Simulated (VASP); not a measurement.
The system is Fe.

```
Fe
1.0
    -1.44600    1.44600    1.44600
     1.44600   -1.44600    1.44600
     1.44600    1.44600   -1.44600
Fe
1
Direct
  0.00000 0.00000 0.00000
```

Base run:

- Program: VASP 6.6.1
- Functional: PBEsol
- Potentials or basis: VASP PAW PBE potentials, release 64 (Fe)
- Cutoff: 600 eV
- k mesh: 13 × 13 × 13
- Occupations: gaussian, width 0.1 eV
- Spin: collinear spin, ferromagnetic start
- Starting moments: [2.59] μB
- Fixed moment: 2.59 μB

Its results: pressure -12.0 GPa; site moments Fe +2.58 μB.

The run is repeated on the same cell with these changes: fixed moment from 2.59 μB to 3.63 μB; moments at the start from [2.59] to [3.63]. What comes out?

Pressure 21.9 GPa; site moments Fe +3.48 μB.

Caveats: the PAW data sets were made with another functional, which shifts forces and pressure a little; the total moment is fixed, so each spin has its own Fermi level and the state may be an excited one; the cell stands under tension (at least some runs); the cell stands under pressure (at least some runs).

Of two timed runs behind this (PBEsol single point), the shorter needed 14 s of wall time and the longer 25 s, on one MPI rank of Intel Xeon 8481C. Launch command: `mpirun -np 1 vasp_std > vasp.out`. The hosts were shared with other jobs.
